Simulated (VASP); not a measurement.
# Ag in VASP: relaxation of the atoms with PBEsol

Aim: the relaxation of the atoms of Ag with PBEsol.

Everything below comes from runs of VASP 6.6.1. Logs are shortened: lines on timing, memory, paths and dates and some standing lists are left out, and cuts for length are marked.

## 1. The cell of the first run

The cell holds a slab with vacuum, 8 atoms: a = 2.871 Å, b = 2.871 Å, c = 33.342 Å, α = 90.00°, β = 90.00°, γ = 120.00°.

## 2. Relaxation of the atoms, PBEsol

INCAR reads:

```
PREC = Accurate
ENCUT = 520
EDIFF = 1E-6
ISMEAR = 0
SIGMA = 0.1
LREAL = F
LASPH = T
NELM = 60
ALGO = Normal
ISIF = 2
LWAVE = F
LCHARG = F
LDIPOL = T
IDIPOL = 3
DIPOL = 0.5 0.5 0.500
GGA = PS
IBRION = 2
NSW = 90
EDIFFG = -0.03
KPAR = 2
```

KPOINTS reads:

```
regular mesh
0
Gamma
  12 12 1
```

POSCAR reads:

```
Ag
1.0
    2.8709531736      0.0000000000      0.0000000000
   -1.4354765868      2.4863183814      0.0000000000
    0.0000000000      0.0000000000     33.3416030480
Ag
8
Selective dynamics
Direct
    0.3333333333      0.6666666667      0.2549367524  F F F
    0.0000000000      0.0000000000      0.3249548231  F F F
    0.6666666667      0.3333333333      0.3949728939  F F F
    0.0000000000      0.0000000000      0.4649909646  F F F
    0.3333333333      0.6666666667      0.5350090354  T T T
    0.0000000000      0.0000000000      0.6050271061  T T T
    0.6666666667      0.3333333333      0.6750451769  T T T
    0.0000000000      0.0000000000      0.7450632476  T T T
```

Potentials or basis: VASP PAW PBE potentials, release 64 (Ag).

The run is started by

```
cat potpaw_PBE.64/Ag/POTCAR > POTCAR
mpirun -np 2 vasp_std > vasp.out
```

OUTCAR:

```text
PREC = Accurate
   ENCUT = 520
   EDIFF = 1E-6
   ISMEAR = 0
   LREAL = F
   LASPH = T
   NELM = 60
   ISIF = 2
   GGA = PS
   IBRION = 2
   NSW = 90
   EDIFFG = -0.03

 ion  position               nearest neighbor table
   1  0.333  0.667  0.255-   2 2.86   2 2.86   2 2.86
   2  0.000  0.000  0.325-   1 2.86   1 2.86   1 2.86   3 2.86   3 2.86   3 2.86
   3  0.667  0.333  0.395-   4 2.86   4 2.86   4 2.86   2 2.86   2 2.86   2 2.86
   4  0.000  0.000  0.465-   3 2.86   3 2.86   3 2.86   5 2.86   5 2.86   5 2.86
   5  0.333  0.667  0.535-   6 2.86   6 2.86   6 2.86   4 2.86   4 2.86   4 2.86
   6  0.000  0.000  0.605-   5 2.86   5 2.86   5 2.86   7 2.86   7 2.86   7 2.86
   7  0.667  0.333  0.675-   8 2.86   8 2.86   8 2.86   6 2.86   6 2.86   6 2.86
   8  0.000  0.000  0.745-   7 2.86   7 2.86   7 2.86

  LATTYP: Found a hexagonal cell.
 ALAT       =     2.8709531736
 C/A-ratio  =    11.6134262846

  Lattice vectors:

 A1 = (   2.8709531736,   0.0000000000,   0.0000000000)
 A2 = (  -1.4354765868,   2.4863183814,   0.0000000000)
 A3 = (   0.0000000000,   0.0000000000,  33.3416030480)

Analysis of symmetry for initial positions (statically):
=====================================================================
 Subroutine PRICEL returns:
 Original cell was already a primitive cell.

 Routine SETGRP: Setting up the symmetry group for a
 hexagonal supercell.

 Subroutine GETGRP returns: Found  6 space group operations
 (whereof  6 operations were pure point group operations)
 out of a pool of 24 trial point group operations.

The static configuration has the point symmetry C_3v.

Analysis of symmetry for dynamics (positions and initial velocities):
=====================================================================
 Subroutine PRICEL returns:
 Original cell was already a primitive cell.

 Routine SETGRP: Setting up the symmetry group for a
 hexagonal supercell.

 Subroutine GETGRP returns: Found  6 space group operations
 (whereof  6 operations were pure point group operations)
 out of a pool of 24 trial point group operations.

The dynamic configuration has the point symmetry C_3v.

Analysis of constrained symmetry for selective dynamics:
=====================================================================
 Subroutine PRICEL returns:
 Original cell was already a primitive cell.

 Routine SETGRP: Setting up the symmetry group for a
 hexagonal supercell.

 Subroutine GETGRP returns: Found  6 space group operations
 (whereof  6 operations were pure point group operations)
 out of a pool of 24 trial point group operations.

The constrained configuration has the point symmetry C_3v.

 Subroutine INISYM returns: Found  6 space group operations
 (whereof  6 operations are pure point group operations),
 and found     1 'primitive' translations

----------------------------------------------------------------------------------------

                                     Primitive cell

  volume of cell :     237.9958

  direct lattice vectors                    reciprocal lattice vectors
     2.870953174  0.000000000  0.000000000     0.348316374  0.201100552  0.000000000
    -1.435476587  2.486318381  0.000000000     0.000000000  0.402201105  0.000000000
     0.000000000  0.000000000 33.341603048     0.000000000  0.000000000  0.029992559

  length of vectors
     2.870953174  2.870953174 33.341603048     0.402201105  0.402201105  0.029992559

  position of ions in fractional coordinates (direct lattice)
     0.333333333  0.666666667  0.254936752
     0.000000000  0.000000000  0.324954823
     0.666666667  0.333333333  0.394972894
     0.000000000  0.000000000  0.464990965
     0.333333333  0.666666667  0.535009035
     0.000000000  0.000000000  0.605027106
     0.666666667  0.333333333  0.675045177
     0.000000000  0.000000000  0.745063248

  ion indices of the primitive-cell ions
   primitive index   ion index
                 1           1
                 2           2
                 3           3
                 4           4
                 5           5
                 6           6
                 7           7
                 8           8

----------------------------------------------------------------------------------------

 KPOINTS: regular mesh

Automatic generation of k-mesh.
 Grid dimensions read from file:
 generate k-points for:   12   12    1

 Generating k-lattice:

  Cartesian coordinates                     Fractional coordinates (reciprocal lattice)
     0.029026365  0.016758379  0.000000000     0.083333333  0.000000000  0.000000000
     0.000000000  0.033516759  0.000000000     0.000000000  0.083333333  0.000000000
     0.000000000  0.000000000  0.029992559     0.000000000  0.000000000  1.000000000

  Length of vectors
     0.033516759  0.033516759  0.029992559

  Shift w.r.t. Gamma in fractional coordinates (k-lattice)
     0.000000000  0.000000000  0.000000000

 Subroutine IBZKPT returns following result:
 ===========================================

 Found     19 irreducible k-points:

 Following reciprocal coordinates:
            Coordinates               Weight
  0.000000  0.000000  0.000000      1.000000
  0.083333  0.000000  0.000000      6.000000
  0.166667  0.000000  0.000000      6.000000
  0.250000  0.000000  0.000000      6.000000
  0.333333  0.000000  0.000000      6.000000
  0.416667  0.000000  0.000000      6.000000
[... 11 lines left out ...]
  0.333333  0.250000  0.000000     12.000000
  0.333333  0.333333  0.000000      2.000000
   k-points           NKPTS =     19   k-points in BZ     NKDIM =     19   number of bands    NBANDS=     52
   number of dos      NEDOS =    301   number of ions     NIONS =      8
   total plane-waves  NPLWV = 144000
   dimension x,y,z NGX =    24 NGY =   24 NGZ =  250
   dimension x,y,z NGXF=    48 NGYF=   48 NGZF=  500
   ions per type =               8
   NGX,Y,Z   is equivalent  to a cutoff of  13.90, 13.90, 12.47 a.u.
   NGXF,Y,Z  is equivalent  to a cutoff of  27.79, 27.79, 24.93 a.u.
 SYSTEM =  unknown system
   PREC   = accura    normal or accurate (medium, high low for compatibility)
   ISTART =      0    job   : 0-new  1-cont  2-samecut
   ICHARG =      2    charge: 1-file 2-atom 10-const
   ISPIN  =      1    spin polarized calculation?
   LNONCOLLINEAR =      F non collinear calculations
   LSORBIT =      F    spin-orbit coupling
   LASPH  =      T    aspherical Exc in radial PAW
   ENCUT  =  520.0 eV  38.22 Ry    6.18 a.u.   5.34  5.34 61.99*2*pi/ulx,y,z
   NELM   =     60;   NELMIN=  2; NELMDL= -5     # of ELM steps
   EDIFF  = 0.1E-05   stopping-criterion for ELM
   LREAL  =      F    real-space projection
   EDIFFG = -.3E-01   stopping-criterion for IOM
   NSW    =     90    number of steps for IOM
   IBRION =      2    ionic relax: 0-MD 1-quasi-New 2-CG
   NFREE  =      1    steps in history (QN), initial steepest desc. (CG)
   ISIF   =      2    stress and relaxation
   ISYM   =      2    0-nonsym 1-usesym 2-fastsym
   POTIM  = 0.5000    time-step for ionic-motion
   TEBEG  =    0.0;   TEEND  =   0.0 temperature during run
   PSTRESS=    0.0 pullay stress
   NELECT =      88.0000    total number of electrons
   NUPDOWN=      -1.0000    fix difference up-down
   EMIN   =  10.00;   EMAX   =-10.00  energy-range for DOS
   EFERMI =   0.00;   METHOD = LEGACY
   ISMEAR =     0;   SIGMA  =   0.10  broadening in eV -4-tet -1-fermi 0-gaus
   EFERMI_NEDOS =   21; number of points for ismear=-14 and -15
   IALGO  =     38    algorithm
   IMIX   =      4    mixing-type and parameters
     AMIX     =   0.40;   BMIX     =  1.00
     AMIX_MAG =   1.60;   BMIX_MAG =  1.00
  volume/ion in A,a.u.               =      29.75       200.76
  Fermi-wavevector in a.u.,A,eV,Ry     =   1.175022  2.220469 18.785242  1.380676
  Thomas-Fermi vector in A             =   2.311409
   LORBIT       =      0    0 simple, 1 ext, 2 COOP (PROOUT), +10 PAW based schemes
   GGA     = PS    functional components
   LHFCALC =     F    Hartree Fock is set to
   AEXX    =    0.0000 exact exchange contribution
   IVDW    =     0    specifies the selected vdW correction
   LEPSILON=     F    determine dielectric tensor
   LRPA    =     F    only Hartree local field effects (RPA)
 conjugate gradient relaxation of ions
 non-spin polarized calculation
 Gauss-broadening in eV      SIGMA  =   0.10
  energy-cutoff  :      520.00
  volume of cell :      238.00
 maximum number of plane-waves:      6483
 NGX is ok and might be reduce to    24

--------------------------------------- Ionic step        1  -------------------------------------------

 number of electron      87.9999999 magnetization

 Free energy of the ion-electron system (eV)
  ---------------------------------------------------
  ext. energy  EPLUGINS =         0.00000000
  ---------------------------------------------------
  free energy    TOTEN  =       -25.51394925 eV

  energy without entropy =      -25.49378577  energy(sigma->0) =      -25.50386751

------------------------ aborting loop because EDIFF is reached ----------------------------------------

  FORCE on cell =-STRESS in cart. coord.  units (eV):
  Direction    XX          YY          ZZ          XY          YZ          ZX
  --------------------------------------------------------------------------------------
  -------------------------------------------------------------------------------------
  Total       -1.2214597     -1.2214597     -0.5511779      0.0000000     -0.0000000      0.0000000
  in kB       -8.2228127     -8.2228127     -3.7105052      0.0000000     -0.0000000      0.0000000
  external PRESSURE =      -6.7187102 kB  Pullay stress =       0.0000000 kB
[... 65 lines left out ...]
  FREE ENERGIE OF THE ION-ELECTRON SYSTEM (eV)
  ---------------------------------------------------
  free  energy   TOTEN  =       -25.5141869968 eV

  energy  without entropy=      -25.4940972182  energy(sigma->0) =      -25.50414211

 dipolmoment           0.000000      0.000000     -0.000242 electrons x Angstroem

--------------------------------------- Ionic step        3  -------------------------------------------

 number of electron      87.9999997 magnetization

 dipolmoment           0.000000      0.000000      0.000098 electrons x Angstroem

 Free energy of the ion-electron system (eV)
  ---------------------------------------------------
  ext. energy  EPLUGINS =         0.00000000
  ---------------------------------------------------
  free energy    TOTEN  =       -25.51442474 eV

  energy without entropy =      -25.49451162  energy(sigma->0) =      -25.50446818

 E-fermi :   2.7802     XC(G=0):  -7.5295

 val. band max:        2.7797691142   @ k =   0.0833   0.0000   0.0000
 cond. band min:       2.8087870475   @ k =   0.3333   0.0833   0.0000
 fundamental gap:      0.0290179333
 Fermi energy:         2.7802457255

 k-point     1 :       0.0000    0.0000    0.0000
  band No.  band energies     occupation
      1      -5.0558      2.00000
      2      -4.7425      2.00000
      3      -4.2821      2.00000
      4      -3.7896      2.00000
      5      -3.6741      2.00000
      6      -3.6161      2.00000
[... 1034 lines left out ...]
     51       7.4420      0.00000
     52       7.7732      0.00000

------------------------ aborting loop because EDIFF is reached ----------------------------------------

 vacuum level on the upper side and lower side of the slab       (xc-potential included)        -0.099        -0.095

  FORCE on cell =-STRESS in cart. coord.  units (eV):
  Direction    XX          YY          ZZ          XY          YZ          ZX
  --------------------------------------------------------------------------------------
  -------------------------------------------------------------------------------------
  Total       -1.2183637     -1.2183637     -0.5287957      0.0000000      0.0000000      0.0000000
  in kB       -8.2019704     -8.2019704     -3.5598292      0.0000000      0.0000000      0.0000000
  external PRESSURE =      -6.6545900 kB  Pullay stress =       0.0000000 kB

 VOLUME and BASIS-vectors are now :
 -----------------------------------------------------------------------------
  energy-cutoff  :      520.00
  volume of cell :      238.00
      direct lattice vectors                 reciprocal lattice vectors
     2.870953174  0.000000000  0.000000000     0.348316374  0.201100552  0.000000000
    -1.435476587  2.486318381  0.000000000     0.000000000  0.402201105  0.000000000
     0.000000000  0.000000000 33.341603048     0.000000000  0.000000000  0.029992559
[... 14 lines left out ...]
  FREE ENERGIE OF THE ION-ELECTRON SYSTEM (eV)
  ---------------------------------------------------
  free  energy   TOTEN  =       -25.5144247372 eV

  energy  without entropy=      -25.4945116180  energy(sigma->0) =      -25.50446818

 reached required accuracy - stopping structural energy minimisation

 vacuum level on the upper side and lower side of the slab         7.256         7.262
```

Wall time 4.8 min (2 MPI ranks of Intel Xeon 6975P-C (Granite Rapids), shared host); peak memory 0.47 GiB.

Results:

* Free energy: -25.5144 eV
* Energy gained by relaxing: 0.1 meV/atom
* Ionic steps: 3
* Band gap on the k mesh: zero (bands 44 and 45 overlap by 6.46 eV)

The path:
| step | energy change (eV) | largest force on free atoms (eV/Å) | pressure (GPa) |
| --- | --- | --- | --- |
| 1 | 0.0000 | 0.0503 | -0.67 |
| 2 | -0.0002 | 0.0359 | -0.67 |
| 3 | -0.0005 | 0.0292 | -0.67 |

Final structure:
```
CELL_PARAMETERS angstrom
2.87095 0.00000 0.00000
-1.43548 2.48632 0.00000
0.00000 0.00000 33.34160
ATOMIC_POSITIONS crystal
Ag 0.33333 0.66667 0.25494
Ag 0.00000 0.00000 0.32495
Ag 0.66667 0.33333 0.39497
Ag 0.00000 0.00000 0.46499
Ag 0.33333 0.66667 0.53523
Ag 0.00000 0.00000 0.60518
Ag 0.66667 0.33333 0.67480
Ag 0.00000 0.00000 0.74501
```

Caveat: the PAW data sets were made with another functional, which shifts forces and pressure a little.

The gap in the log of VASP goes by the Fermi energy; the results here count the filled bands.